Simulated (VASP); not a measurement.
Set up this calculation in VASP 6.6.1, as the native input.

```
Task                   : single point
Functional             : PBEsol
Potentials or basis    : VASP PAW PBE potentials, release 64 (As)
Cutoff                 : 500 eV
k mesh                 : 10 × 10 × 10
Occupations            : fermi-dirac, width 0.1 eV
Spin                   : no spin polarisation
Dipole correction      : no
Further INCAR settings : ALGO = Normal; EDIFF = 1e-06; NBANDS = 12
```

The structure of As lies in POSCAR:

```
As
1.0
    1.8906877003      1.0915890527      3.3675533938
   -1.8906877003      1.0915890527      3.3675533938
    0.0000000000     -2.1831781054      3.3675533938
As
2
Direct
    0.7698418218      0.7698418218      0.7698418218
    0.2301581782      0.2301581782      0.2301581782
```

These files were run (other wordings do the same):

INCAR

```
SYSTEM = As
  ALGO = Normal
  EDIFF = 1E-6
  ENCUT = 500
  GGA = PS
  GGA_COMPAT = .FALSE.
  ISIF = 2
  ISMEAR = -1
  LASPH = .TRUE.
  LCHARG = .FALSE.
  LREAL = .FALSE.
  LWAVE = .FALSE.
  NBANDS = 12
  NELM = 120
  PREC = Accurate
  SIGMA = 0.1
```

KPOINTS

```
k-points
0
G
  10 10 10
  0 0 0
```

Potentials or basis: VASP PAW PBE potentials, release 64 (As).

The run is started by

```console
$ cat potpaw_PBE.64/As/POTCAR > POTCAR
$ mpirun -np 1 vasp_std > vasp.out
```

Results of the run:

The pressure is 0.4 GPa, the largest force is 0.057 eV/Å and the band gap on the k mesh is zero (bands 5 and 6 overlap by 0.25 eV).

Caveat: the PAW data sets were made with another functional, which shifts forces and pressure a little.

It took 45 s on 1 thread of Intel Xeon 8481C, on a shared host, peak memory 0.19 GiB.
